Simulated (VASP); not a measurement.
Here is a VASP 6.6.1 calculation.

The input INCAR:

```
SYSTEM = HfO2
ALGO     = Normal         ! electronic algorithm
DIPOL    = 0.5 0.5 0.500
EDIFF    = 1E-6           ! SCF threshold, eV
ENCUT    = 520            ! plane-wave cutoff, eV
GGA      = PE             ! functional
GGA_COMPAT= .FALSE.      
IDIPOL   = 3            
ISIF     = 2              ! what is computed and relaxed
ISMEAR   = 0              ! smearing method
IVDW     = 12             ! dispersion correction
LASPH    = .TRUE.         ! aspherical terms in the spheres
LCHARG   = .FALSE.        ! write CHGCAR
LDIPOL   = .TRUE.       
LREAL    = .FALSE.        ! projectors in reciprocal space
LWAVE    = .FALSE.        ! write WAVECAR
NBANDS   = 18             ! bands
NELM     = 120            ! most SCF steps
NELMDL   = -8           
PREC     = Accurate       ! precision mode
SIGMA    = 0.02           ! smearing width, eV
```

KPOINTS

```
k-points
0
G
  9 9 1
  0 0 0
```

The input POSCAR:

```
HfO2
1.0
    3.5020000000      0.0000000000      0.0000000000
   -1.7510000000      3.0328209641      0.0000000000
    0.0000000000      0.0000000000     32.0000000000
Hf O
1 2
Direct
    0.0000000000      0.0000000000      0.5000000000
    0.3333333333      0.6666666667      0.5335937500
    0.6666666667      0.3333333333      0.4664062500
```

Potentials or basis: VASP PAW PBE potentials, release 64 (Hf_pv, O).

The run is started by

```bash
$ cat potpaw_PBE.64/Hf_pv/POTCAR potpaw_PBE.64/O/POTCAR > POTCAR
$ mpirun -np 1 vasp_std > vasp.out
```

Question: Estimate the band gap on the k mesh.

Answer: 3.77 eV (least direct gap 3.93 eV).

Question: Predict the largest force.

Answer: 2.696 eV/Å.

Forces in eV/Å, atoms in the order of the input:
```
Hf   0.000  0.000  0.000
O    0.000  0.000 -2.696
O    0.000  0.000  2.696
```

Caveat: spin-orbit coupling is left out, which moves the levels of the heavy elements.

Timing: the PBE+D3(BJ) single point behind this (3 atoms in its input) took 2.9 min of wall time on one MPI rank of Intel Xeon 8481C. The host was shared with other jobs.
